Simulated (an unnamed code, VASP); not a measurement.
## GaN in VASP and in the unnamed code

The input INCAR:

```
ALGO = Normal
EDIFF = 1E-7
ENCUT = 520
GGA = CA
ISIF = 2
ISMEAR = 0
LASPH = True
LCHARG = True
LELF = True
LREAL = False
LVHAR = True
LWAVE = False
NBANDS = 26
NELM = 60
PREC = Accurate
SIGMA = 0.05
```

Contents of KPOINTS:

```
k-points
0
Gamma
  12 12 6
```

The input POSCAR:

```
GaN
1.0
    2.9311000000      0.0000000000      0.0000000000
   -1.4655500000      2.5384070610      0.0000000000
    0.0000000000      0.0000000000      4.5217000000
Ga N
2 2
Direct
    0.3333333333      0.6666666667      0.9992962937
    0.6666666667      0.3333333333      0.4992962937
    0.3333333333      0.6666666667      0.3757037063
    0.6666666667      0.3333333333      0.8757037063
```

Input for the unnamed code:

```yaml
crystal:
  lattice:
    - [2.9311, 0.0, 0.0]
    - [-1.46555, 2.538407061, 0.0]
    - [0.0, 0.0, 4.5217]
  atoms:
    - { symbol: Ga, position: [0.3333333333, 0.6666666667, 0.9992962937] }
    - { symbol: Ga, position: [0.6666666667, 0.3333333333, 0.4992962937] }
    - { symbol: "N", position: [0.3333333333, 0.6666666667, 0.3757037063] }
    - { symbol: "N", position: [0.6666666667, 0.3333333333, 0.8757037063] }
basis:
  ecutwfc: 520.0
kpoints:
  mp_grid: { grid: [12, 12, 6] }
hamiltonian:
  xc: lda
  pseudopotentials: { kind: paw }
scf:
  occupations: { method: gaussian, width: 0.05 }
output:
  forces: true
  stress: true
  eigenvalues: true
```

Alike in both runs: task single point; functional LDA; k mesh 12 × 12 × 6; occupations gaussian, width 0.05 eV; no spin polarisation.

|  | VASP | unnamed code |
| --- | --- | --- |
| version | VASP 6.6.1 | unnamed code |
| potentials or method | VASP PAW LDA potentials, release 64 (Ga_d, N) | scalar-relativistic, plane waves, PAW |
| plane-wave cutoff (eV) | 520 | 520 |
| valence electrons in the cell | 36 | 36 |

```tsv
	VASP	unnamed code	unnamed code less VASP
gap on the k mesh at the Fermi level (eV)	3.91	3.91	-0.007
least direct gap on the mesh (eV)	3.91	3.91	-0.007
rms of the force components (eV/Å)	1.255	1.236	-0.0187
```

LDA's correlation is that of Perdew and Zunger in VASP and of Perdew and Wang (1992) in the unnamed code. Atom by atom the forces differ by 0.019 eV/Å (rms over components).

Cost of the runs:

|  | VASP | unnamed code |
| --- | --- | --- |
| wall time | not given | 13 s |
| run on | 1 core | 1 thread |
| processor | Intel Xeon 6975P-C (Granite Rapids) | Arm Neoverse N1 |
| launch command | `mpirun -np 1 vasp_std > vasp.out` | `dft run input.yaml --threads 1 --pin off --max-ram 2048MiB --backend cpu --events-out ev --progress --plain --runs-dir out` |

Each run was timed once on a host shared with other jobs, which can slow it. A run may also have computed things that aren't shown. The unnamed code was a development build. These times show the scale of the cost.
